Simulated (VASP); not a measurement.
Crystal: Mo3N2.

```xyz
5
Lattice="4.2136 0.0000 0.0000 0.0000 4.2136 0.0000 0.0000 0.0000 4.2136" Properties=species:S:1:pos:R:3 pbc="T T T"
Mo    2.1068    0.0000    0.0000
Mo    0.0000    2.1068    0.0000
Mo    0.0000    0.0000    2.1068
N     2.1068    2.1068    2.1068
N     0.0000    0.0000    0.0000
```

The cell was generated, and may not be a known phase.

```yaml
Program: VASP 6.6.1
Task: relaxation of cell and atoms
Functional: PBE
Potentials_or_basis: VASP PAW PBE potentials, release 64 (Mo_sv, N)
Cutoff: 600 eV
k_mesh: 4 × 4 × 4
Occupations: gaussian, width 0.1 eV
Spin: collinear spin
Starting_moments: "[1.0, 1.0, 1.0, 0.0, 0.0] μB"
```

At the start: pressure -24.2 GPa; volume 14.96 Å³/atom.

Task: Where does the relaxation end?

Result: Over 4 steps the energy falls by 156.7 meV/atom and the volume is 13.15 Å³/atom (-12.1 %); space group Pm-3m (No. 221, to 0.1 Å) before and after; moment 0.00 μB per cell.

The path:
| step | energy change (eV) | largest force (eV/Å) | pressure (GPa) | volume (Å³) |
| --- | --- | --- | --- | --- |
| 1 | 0.0000 | 0.0000 | -24.18 | 74.81 |
| 2 | 1.8884 | 0.0000 | 80.47 | 52.92 |
| 3 | -0.7796 | 0.0000 | -2.17 | 66.19 |
| 4 | -0.7834 | 0.0000 | -0.47 | 65.73 |

Final structure:
```
CELL_PARAMETERS angstrom
4.03569 0.00000 0.00000
0.00000 4.03569 0.00000
0.00000 0.00000 4.03569
ATOMIC_POSITIONS crystal
Mo 0.50000 0.00000 0.00000
Mo 0.00000 0.50000 0.00000
Mo 0.00000 0.00000 0.50000
N 0.50000 0.50000 0.50000
N 0.00000 0.00000 0.00000
```

Caveat: the k points lie up to 0.39 Å⁻¹ apart in the final cell, too coarse for converged energies and pressures of a metal.

A run of the PBE cell relaxation behind this (5 atoms in its input) took 3.6 min on one MPI rank of Intel Xeon Platinum 8259CL (Skylake/Cascade Lake). Command: `mpirun -np 1 vasp_std > vasp.out`. The host was shared with other jobs.
